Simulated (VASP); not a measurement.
# Ti in VASP: a series of runs

Ti is run at these levels: r2SCAN; tasks: single point.

Program: VASP 6.6.1. These are calculated values, not measurements. Logs are shortened: lines on timing, memory, paths and dates and some standing lists are left out, and cuts for length are marked.

### Step 1. The cell of the first run

It takes space group Im-3m (No. 229, cubic). Conventional cell: a = 3.252 Å, b = 3.252 Å, c = 3.252 Å, α = 90.00°, β = 90.00°, γ = 90.00°. Within 3.7 Å of Ti (site symmetry m-3m) lie 14 Ti at 2.82 to 3.25 Å.

This isn't the form of Ti at room conditions, which is hcp.

### Step 2. Single point, r2SCAN

POSCAR

```
Ti
1.0
    3.2517897444      0.0000000000      0.0000000000
    0.0000000000      3.2517897444      0.0000000000
    1.6258948722     -1.6258948722      1.6258948722
Ti
1
Direct
    0.0000000000      0.0000000000      0.0000000000
```

INCAR.step1

```
PREC     = Accurate       # precision mode
ENCUT    = 520            # plane-wave cutoff, eV
ISMEAR   = 0              # smearing method
SIGMA    = 0.1            # smearing width, eV
LREAL    = False          # projectors in reciprocal space
LASPH    = True           # aspherical terms in the spheres
NELM     = 60             # most SCF steps
NBANDS   = 12             # bands
ISYM     = 0            
GGA      = PE             # functional
ALGO     = Normal         # electronic algorithm
EDIFF    = 1E-4           # SCF threshold, eV
LWAVE    = True           # write WAVECAR
LCHARG   = False          # write CHGCAR
```

INCAR.step2

```
PREC     = Accurate       # precision mode
ENCUT    = 520            # plane-wave cutoff, eV
EDIFF    = 1E-6           # SCF threshold, eV
ISMEAR   = 0              # smearing method
SIGMA    = 0.1            # smearing width, eV
LREAL    = False          # projectors in reciprocal space
LASPH    = True           # aspherical terms in the spheres
NELM     = 60             # most SCF steps
ALGO     = Normal         # electronic algorithm
ISIF     = 2              # what is computed and relaxed
LWAVE    = False          # write WAVECAR
LCHARG   = False          # write CHGCAR
METAGGA  = R2SCAN         # meta-GGA
LMIXTAU  = True         
NBANDS   = 12             # bands
ISYM     = 0            
ISTART   = 1
```

KPOINTS

```
regular mesh
0
Gamma
  11 11 21
```

Potentials or basis: VASP PAW PBE potentials, release 64 (Ti_sv).

Command:

```console
$ cat potpaw_PBE.64/Ti_sv/POTCAR > POTCAR
$ cp INCAR.step1 INCAR
$ mpirun -np 1 vasp_std > vasp.out
$ cp INCAR.step2 INCAR
$ mpirun -np 1 vasp_std > vasp.out
```

OUTCAR:

```text
PREC = Accurate
   ENCUT = 520
   EDIFF = 1E-6
   ISMEAR = 0
   LREAL = False
   LASPH = True
   NELM = 60
   ISIF = 2
   METAGGA = R2SCAN
   ISYM = 0
   ISTART = 1

 ion  position               nearest neighbor table
   1  0.000  0.000  0.000-

IMPORTANT INFORMATION: All symmetrisations will be switched off!
NOSYMM: (Re-)initialisation of all symmetry stuff for point group C_1.

----------------------------------------------------------------------------------------

                                     Primitive cell

  volume of cell :      17.1924

  direct lattice vectors                    reciprocal lattice vectors
     3.251789744  0.000000000  0.000000000     0.307522958  0.000000000 -0.307522958
     0.000000000  3.251789744  0.000000000     0.000000000  0.307522958  0.307522958
     1.625894872 -1.625894872  1.625894872     0.000000000  0.000000000  0.615045915

  length of vectors
     3.251789744  3.251789744  2.816132526     0.434903138  0.434903138  0.615045915

  position of ions in fractional coordinates (direct lattice)
     0.000000000  0.000000000  0.000000000

  ion indices of the primitive-cell ions
   primitive index   ion index
                 1           1

----------------------------------------------------------------------------------------

 KPOINTS: regular mesh

Automatic generation of k-mesh.
 Grid dimensions read from file:
 generate k-points for:   11   11   21

 Generating k-lattice:

  Cartesian coordinates                     Fractional coordinates (reciprocal lattice)
     0.027956633  0.000000000 -0.027956633     0.090909091  0.000000000  0.000000000
     0.000000000  0.027956633  0.027956633     0.000000000  0.090909091  0.000000000
     0.000000000  0.000000000  0.029287901     0.000000000  0.000000000  0.047619048

  Length of vectors
     0.039536649  0.039536649  0.029287901

  Shift w.r.t. Gamma in fractional coordinates (k-lattice)
     0.000000000  0.000000000  0.000000000

 -----------------------------------------------------------------------------
|                                                                             |
|           W    W    AA    RRRRR   N    N  II  N    N   GGGG   !!!           |
|           W    W   A  A   R    R  NN   N  II  NN   N  G    G  !!!           |
|           W    W  A    A  R    R  N N  N  II  N N  N  G       !!!           |
|           W WW W  AAAAAA  RRRRR   N  N N  II  N  N N  G  GGG   !            |
|           WW  WW  A    A  R   R   N   NN  II  N   NN  G    G                |
|           W    W  A    A  R    R  N    N  II  N    N   GGGG   !!!           |
|                                                                             |
|     Your reciprocal lattice and k-lattice belong to different lattice       |
|     classes:                                                                |
|                                                                             |
|        The reciprocal lattice is face-centered cubic,                       |
|        whereas your k-lattice is base-centered monoclinic.                  |
|                                                                             |
|     Results are often still useful ...                                      |
|                                                                             |
 -----------------------------------------------------------------------------

 WARNING: IBZKPT: internal override: KBLOWUP is changed to .FALSE.
      ... skipping the blow-up phase ...

 Subroutine IBZKPT returns following result:
 ===========================================

 Found   1271 irreducible k-points:

 Following reciprocal coordinates:
            Coordinates               Weight
  0.000000  0.000000  0.000000      1.000000
  0.090909  0.000000  0.000000      2.000000
  0.181818  0.000000  0.000000      2.000000
  0.272727  0.000000  0.000000      2.000000
  0.363636  0.000000  0.000000      2.000000
  0.454545  0.000000  0.000000      2.000000
[... 16 lines left out ...]
  0.454545  0.181818  0.000000      2.000000
 -0.454545  0.181818  0.000000      2.000000
 [... further k-points ...]
   k-points           NKPTS =   1271   k-points in BZ     NKDIM =   1271   number of bands    NBANDS=     12
   number of dos      NEDOS =    301   number of ions     NIONS =      1
   total plane-waves  NPLWV =  13824
   dimension x,y,z NGX =    24 NGY =   24 NGZ =   24
   dimension x,y,z NGXF=    48 NGYF=   48 NGZF=   48
   ions per type =               1
   NGX,Y,Z   is equivalent  to a cutoff of  12.27, 12.27, 14.17 a.u.
   NGXF,Y,Z  is equivalent  to a cutoff of  24.54, 24.54, 28.34 a.u.
 SYSTEM =  unknown system
   PREC   = accura    normal or accurate (medium, high low for compatibility)
   ISTART =      1    job   : 0-new  1-cont  2-samecut
   ICHARG =      0    charge: 1-file 2-atom 10-const
   ISPIN  =      1    spin polarized calculation?
   LNONCOLLINEAR =      F non collinear calculations
   LSORBIT =      F    spin-orbit coupling
   LASPH  =      T    aspherical Exc in radial PAW
   ENCUT  =  520.0 eV  38.22 Ry    6.18 a.u.   6.05  6.05  5.24*2*pi/ulx,y,z
   NELM   =     60;   NELMIN=  2; NELMDL=  0     # of ELM steps
   EDIFF  = 0.1E-05   stopping-criterion for ELM
   LREAL  =      F    real-space projection
   EDIFFG = 0.1E-04   stopping-criterion for IOM
   NSW    =      0    number of steps for IOM
   IBRION =     -1    ionic relax: 0-MD 1-quasi-New 2-CG
   NFREE  =      0    steps in history (QN), initial steepest desc. (CG)
   ISIF   =      2    stress and relaxation
   ISYM   =      0    0-nonsym 1-usesym 2-fastsym
   POTIM  = 0.5000    time-step for ionic-motion
   TEBEG  =    0.0;   TEEND  =   0.0 temperature during run
   PSTRESS=    0.0 pullay stress
   NELECT =      12.0000    total number of electrons
   NUPDOWN=      -1.0000    fix difference up-down
   EMIN   =  10.00;   EMAX   =-10.00  energy-range for DOS
   EFERMI =   0.00;   METHOD = LEGACY
   ISMEAR =     0;   SIGMA  =   0.10  broadening in eV -4-tet -1-fermi 0-gaus
   EFERMI_NEDOS =   21; number of points for ismear=-14 and -15
   IALGO  =     38    algorithm
   IMIX   =      4    mixing-type and parameters
     AMIX     =   0.40;   BMIX     =  1.00
     AMIX_MAG =   1.60;   BMIX_MAG =  1.00
  volume/ion in A,a.u.               =      17.19       116.02
  Fermi-wavevector in a.u.,A,eV,Ry     =   1.452188  2.744237 28.692639  2.108849
  Thomas-Fermi vector in A             =   2.569599
   LORBIT       =      0    0 simple, 1 ext, 2 COOP (PROOUT), +10 PAW based schemes
   METAGGA = R2SCAN    functional components
   LHFCALC =     F    Hartree Fock is set to
   AEXX    =    0.0000 exact exchange contribution
   IVDW    =     0    specifies the selected vdW correction
   LEPSILON=     F    determine dielectric tensor
   LRPA    =     F    only Hartree local field effects (RPA)
 non-spin polarized calculation
 Gauss-broadening in eV      SIGMA  =   0.10
  energy-cutoff  :      520.00
  volume of cell :       17.19
 maximum number of plane-waves:       476
   NGX = 13   NGY = 13   NGZ = 11

 number of electron      11.9999996 magnetization

 Free energy of the ion-electron system (eV)
  ---------------------------------------------------
  ext. energy  EPLUGINS =         0.00000000
  ---------------------------------------------------
  free energy    TOTEN  =       -12.81899425 eV

  energy without entropy =      -12.80821114  energy(sigma->0) =      -12.81360270

 E-fermi :   8.2286     XC(G=0): -12.4524

 val. band max:        8.2280223990   @ k =  -0.3636   0.4545   0.1905
 cond. band min:       8.2286844842   @ k =  -0.0909   0.0909   0.1429
 fundamental gap:      0.0006620852
 Fermi energy:         8.2285554157

 k-point     1 :       0.0000    0.0000    0.0000
  band No.  band energies     occupation
      1     -50.6606      2.00000
      2     -25.4533      2.00000
      3     -25.4515      2.00000
      4     -25.4511      2.00000
      5       1.8667      2.00000
      6       9.3794      0.00000
      7       9.3798      0.00000
      8       9.3806      0.00000
      9      11.1830      0.00000
     10      11.1832      0.00000
     11      26.3903      0.00000
     12      26.3912      0.00000

 k-point     2 :       0.0909    0.0000    0.0000
  band No.  band energies     occupation
      1     -50.6494      2.00000
      2     -25.5107      2.00000
      3     -25.4696      2.00000
      4     -25.4532      2.00000
      5       2.1611      2.00000
      6       9.2428      0.00000
      7       9.3293      0.00000
      8       9.5921      0.00000
      9      11.0334      0.00000
     10      11.1914      0.00000
     11      25.9031      0.00000
     12      26.3280      0.00000

 k-point     3 :       0.1818    0.0000    0.0000
  band No.  band energies     occupation
      1     -50.6192      2.00000
      2     -25.6681      2.00000
      3     -25.5173      2.00000
      4     -25.4545      2.00000
      5       2.9874      2.00000
      6       8.8932      0.00000
      7       9.0655      0.00000
      8      10.1946      0.00000
      9      10.8519      0.00000
     10      11.2297      0.00000
     11      24.3624      0.00000
     12      25.6691      0.00000

 k-point     4 :       0.2727    0.0000    0.0000
  band No.  band energies     occupation
      1     -50.5794      2.00000
      2     -25.8696      2.00000
      3     -25.5794      2.00000
      4     -25.4561      2.00000
      5       4.1446      2.00000
      6       8.4712      0.00060
      7       8.6395      0.00000
      8      10.9262      0.00000
      9      11.0770      0.00000
     10      11.3175      0.00000
     11      21.9851      0.00000
     12      24.3221      0.00000

 k-point     5 :       0.3636    0.0000    0.0000
  band No.  band energies     occupation
      1     -50.5426      2.00000
      2     -26.0506      2.00000
      3     -25.6358      2.00000
      4     -25.4577      2.00000
      5       5.1721      2.00000
      6       8.1129      1.89804
      7       8.5852      0.00000
      8      11.1065      0.00000
      9      11.4406      0.00000
     10      12.0219      0.00000
     11      19.4976      0.00000
     12      23.0412      0.00000
[... 228 lines left out ...]
      1     -50.5937      2.00000
      2     -25.7894      2.00000
      3     -25.5480      2.00000
      4     -25.4738      2.00000
      5       3.7356      2.00000
      6       8.6473      0.00000
      7       8.7194      0.00000
      8      10.7259      0.00000
      9      10.8192      0.00000
     10      11.3715      0.00000
     11      23.2697      0.00000
     12      24.5256      0.00000

 k-point    22 :       0.3636    0.1818    0.0000
  band No.  band energies     occupation
      1     -50.5601      2.00000
      2     -25.9241      2.00000
      3     -25.6079      2.00000
      4     -25.5014      2.00000
      5       4.8138      2.00000
      6       8.1685      1.60409
      7       8.4352      0.00347
      8      10.7278      0.00000
      9      11.5122      0.00000
     10      11.7900      0.00000
     11      22.0493      0.00000
     12      22.4109      0.00000

 k-point    23 :       0.4545    0.1818    0.0000
  band No.  band energies     occupation
      1     -50.5292      2.00000
      2     -26.0310      2.00000
      3     -25.6910      2.00000
      4     -25.5134      2.00000
      5       5.8456      2.00000
      6       7.8227      2.00000
      7       8.2606      0.65015
      8      10.9191      0.00000
      9      11.6103      0.00000
     10      12.8985      0.00000
     11      19.6807      0.00000
     12      21.2316      0.00000

 k-point    24 :      -0.4545    0.1818    0.0000
  band No.  band energies     occupation
      1     -50.5106      2.00000
      2     -26.0878      2.00000
      3     -25.7487      2.00000
      4     -25.5179      2.00000
      5       6.2800      2.00000
      6       7.8416      2.00000
      7       8.2773      0.49073
      8      11.0981      0.00000
      9      11.6965      0.00000
     10      13.8922      0.00000
     11      17.7134      0.00000
     12      20.5984      0.00000

 [... further k-points ...]

------------------------ aborting loop because EDIFF is reached ----------------------------------------

  FORCE on cell =-STRESS in cart. coord.  units (eV):
  Direction    XX          YY          ZZ          XY          YZ          ZX
  --------------------------------------------------------------------------------------
  -------------------------------------------------------------------------------------
  Total        0.0441706      0.0441705      0.0390981      0.0104614      0.0001598     -0.0001608
  in kB        4.1162928      4.1162858      3.6435879      0.9749069      0.0148934     -0.0149884
  external PRESSURE =       3.9587222 kB  Pullay stress =       0.0000000 kB

 VOLUME and BASIS-vectors are now :
 -----------------------------------------------------------------------------
  energy-cutoff  :      520.00
  volume of cell :       17.19
      direct lattice vectors                 reciprocal lattice vectors
     3.251789744  0.000000000  0.000000000     0.307522958  0.000000000 -0.307522958
     0.000000000  3.251789744  0.000000000     0.000000000  0.307522958  0.307522958
     1.625894872 -1.625894872  1.625894872     0.000000000  0.000000000  0.615045915

 POSITION                                       TOTAL-FORCE (eV/Angst)
 -----------------------------------------------------------------------------------
      0.00000      0.00000      0.00000         0.000001     -0.000000      0.000000
 -----------------------------------------------------------------------------------
    total drift:                                0.000001     -0.000000      0.000000

  FREE ENERGIE OF THE ION-ELECTRON SYSTEM (eV)
  ---------------------------------------------------
  free  energy   TOTEN  =       -12.8189942536 eV

  energy  without entropy=      -12.8082111387  energy(sigma->0) =      -12.81360270
```

Wall time 17 min (1 thread of Intel Xeon 8259CL, shared host); peak memory 0.36 GiB.

What came out:

```yaml
Free_energy: -12.8190 eV
Pressure: 0.4 GPa
Band_gap_on_the_k_mesh: zero (bands 6 and 7 overlap by 1.79 eV)
```

Levels at points of the mesh, in eV from the Fermi level:
| k point | band 3 | band 4 | band 5 | band 6 | band 7 | band 8 | band 9 | band 10 |
| --- | --- | --- | --- | --- | --- | --- | --- | --- |
| (0.00, 0.00, 0.00) | -33.68 | -33.68 | -6.36 | 1.15 | 1.15 | 1.15 | 2.95 | 2.95 |

Caveat: the PAW data sets were made with another functional, which shifts forces and pressure a little.

[end of part 1 of 2]
